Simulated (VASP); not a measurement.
Set up this calculation in VASP 6.6.1, as the native input.

- Task: single point
- Functional: PBE
- Potentials or basis: VASP PAW PBE potentials, release 64 (S, H, Cs_sv)
- Cutoff: 500 eV
- k mesh: 6 × 6 × 6
- Occupations: gaussian, width 0.02 eV
- Spin: no spin polarisation
- Dipole correction: no
- Further INCAR settings: ALGO = Normal; EDIFF = 1e-06; NBANDS = 25

The structure of Cs3HS lies in POSCAR:

```
Cs3HS
1.0
    5.7788000000      0.0000000000      0.0000000000
    0.0000000000      5.7788000000      0.0000000000
    0.0000000000      0.0000000000      5.7788000000
S H Cs
1 1 3
Direct
    0.0000000000      0.0000000000      0.0000000000
    0.5000000000      0.5000000000      0.5000000000
    0.5000000000      0.5000000000      0.0000000000
    0.5000000000      0.0000000000      0.5000000000
    0.0000000000      0.5000000000      0.5000000000
```

One way to write it, as run:

INCAR

```
ALGO = Normal
EDIFF = 1E-6
ENCUT = 500
GGA = PE
GGA_COMPAT = F
ISIF = 2
ISMEAR = 0
LASPH = T
LCHARG = F
LREAL = F
LWAVE = F
NBANDS = 25
NELM = 120
PREC = Accurate
SIGMA = 0.02
```

KPOINTS

```
k-points
0
Gamma
  6 6 6
```

Potentials or basis: VASP PAW PBE potentials, release 64 (S, H, Cs_sv).

The run is started by

```bash
$ cat potpaw_PBE.64/S/POTCAR potpaw_PBE.64/H/POTCAR potpaw_PBE.64/Cs_sv/POTCAR > POTCAR
$ mpirun -np 1 vasp_std > vasp.out
```

Results of the run:

* Pressure: -0.4 GPa
* Band gap on the k mesh: 1.99 eV

Caveat: spin-orbit coupling is left out, which moves the levels of the heavy elements.

Run time: 83 s on 1 thread of Intel Xeon 8481C (shared host), peak memory 0.28 GiB.
